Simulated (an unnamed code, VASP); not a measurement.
ScAl: VASP beside the unnamed code

```
Sc Al
1.0
     0.00000    0.00000    3.77129
    -4.32680    0.00000    0.00000
     2.16340   -5.25022    0.00000
Sc Al
2 2
Direct
  0.25000 0.86468 0.72936
  0.75000 0.13532 0.27064
  0.25000 0.58451 0.16901
  0.76247 0.41974 0.83228
```

Alike in both runs: task single point; functional r2SCAN; k mesh 10 × 8 × 8; occupations gaussian, width 0.05 eV; no spin polarisation.

|  | VASP | unnamed code |
| --- | --- | --- |
| version | VASP 6.6.1 | unnamed code |
| potentials or method | VASP PAW PBE potentials, release 64 (Sc_sv, Al) | scalar-relativistic, plane waves, PAW |
| plane-wave cutoff (eV) | 520 | 500 |
| valence electrons in the cell | 28 | 28 |

VASP gave:

```
gap on the k mesh at the Fermi level (eV)                     : none
pressure (GPa)                                                : -0.4
traceless stress, the component that is largest in VASP (GPa) : -0.61
rms of the force components (eV/Å)                            : 0.129
```

Which values does the unnamed code return?

gap on the k mesh at the Fermi level (eV): none; pressure (GPa): -0.5; traceless stress, the component that is largest in VASP (GPa): -0.62; rms of the force components (eV/Å): 0.128.

VASP's potentials were made for PBE, not for r2SCAN. Atom by atom the forces differ by 0.007 eV/Å (rms over components). A gap of «none» marks a metal or a gap that the smearing closes. With one functional, cell and mesh, what is left measures potentials, basis and numerics.

Cost of the runs:

|  | VASP | unnamed code |
| --- | --- | --- |
| wall time | not given | 270 s |
| run on | 1 core | 1 thread |
| processor | virtual AMD Turin | Arm Neoverse N1 |
| launch command | `mpirun -np 1 vasp_std > vasp.out` | `dft run input.yaml --threads 1 --pin off --max-ram 2560MiB --backend cpu --events-out ev --progress --plain --runs-dir out` |

Each run was timed once on a shared host, so it is rough. A run may also have computed things that aren't shown. The unnamed code was a development build. These times show the scale of the cost.
